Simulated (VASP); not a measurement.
The system is BaS.

```
CELL_PARAMETERS angstrom
-0.00374 3.42638 3.43579
3.35330 0.07191 3.36015
3.31440 3.31183 0.11081
ATOMIC_POSITIONS crystal
Ba 0.98772 0.01136 0.99168
S 0.49421 0.49470 0.51832
```

Base run:

| Item | Value |
| --- | --- |
| Program | VASP 6.6.1 |
| Functional | LDA |
| Potentials or basis | VASP PAW LDA potentials, release 64 (Ba_sv, S) |
| Cutoff | 500 eV |
| k mesh | 5 × 5 × 5, shifted |
| Occupations | fermi-dirac, width 0.1 eV |
| Spin | no spin polarisation |

Its results: band gap on the k mesh 2.41 eV (least direct gap 2.59 eV); pressure -5.8 GPa; largest force 0.101 eV/Å.

Q: The run is repeated on the same cell with these changes: k mesh from 5 × 5 × 5, shifted to 6 × 6 × 6, shifted. What comes out?

A: Band gap on the k mesh 2.33 eV (least direct gap 2.51 eV); pressure -5.8 GPa; largest force 0.101 eV/Å.

Caveats: the cell stands under tension; spin-orbit coupling is left out, which moves the levels of the heavy elements; a shifted mesh leaves out Γ, where band edges can lie.

A k mesh can miss the band edges.

Of two timed runs behind this (LDA single point; inputs of 2 atoms), the shorter took 31 s of wall time and the longer 51 s, on one MPI rank of Intel Xeon Platinum 8488C (Sapphire Rapids). Launch command: `mpirun -np 1 vasp_std > vasp.out`. The hosts were shared with other jobs, which can slow a run.
